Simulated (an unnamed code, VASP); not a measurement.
One calculation of Si4O7, two programs

```
Si O
1.0
     5.07998    0.00000    0.00000
     0.00000    5.07998    0.00000
     0.00000    0.00000    7.09148
Si O
4 7
Cartesian
  1.4957 1.4957 0.0000
  1.0443 4.0357 1.7729
  3.5843 3.5843 3.5457
  4.0357 1.0443 5.3186
  2.0593 3.7641 3.0127
  3.8559 4.5992 4.7856
  3.0207 1.3159 6.5584
  3.7641 2.0593 4.0788
  4.3861 3.6428 2.4392
  1.3159 3.0207 0.5331
  0.4807 1.2241 5.8517
```

Change from the starting cell: O vacancy; atom 9 moved -0.125 of the way to it and +0.000 Å across, host rigid.

Alike in both runs: task single point; functional PBE; k mesh 4 × 4 × 4; occupations gaussian, width 0.05 eV; no spin polarisation.

|  | VASP | unnamed code |
| --- | --- | --- |
| version | VASP 6.6.1 | unnamed code |
| potentials or method | VASP PAW PBE potentials, release 64 (Si, O) | scalar-relativistic, plane waves, PAW |
| plane-wave cutoff (eV) | 520 | 420 |
| valence electrons in the cell | 58 | 58 |

```csv
,VASP,unnamed code,unnamed code less VASP
gap on the k mesh at the Fermi level (eV),2.45,2.46,+0.008
least direct gap on the mesh (eV),2.54,2.55,+0.007
pressure (GPa),4.9,4.9,+0.05
"traceless stress, the component that is largest in VASP (GPa)",-7.88,-8.02,-0.145
rms of the force components (eV/Å),4.382,4.417,+0.0348
```

Atom by atom the forces differ by 0.044 eV/Å (rms over components).

How long it took:

|  | VASP | unnamed code |
| --- | --- | --- |
| wall time | not given | 8.4 s |
| run on | 1 core | 4 threads |
| processor | Intel Xeon 6975P-C (Granite Rapids) | Intel Xeon Platinum 8488C (Sapphire Rapids) |
| launch command | `mpirun -np 1 vasp_std > vasp.out` | `dft run input.yaml --threads 4 --pin off --max-ram 8192MiB --backend cpu --events-out ev --progress --plain --runs-dir out` |

Each time is that of a single run on a shared host, so it is rough. A run may also have computed things that aren't shown. The unnamed code was a development build.
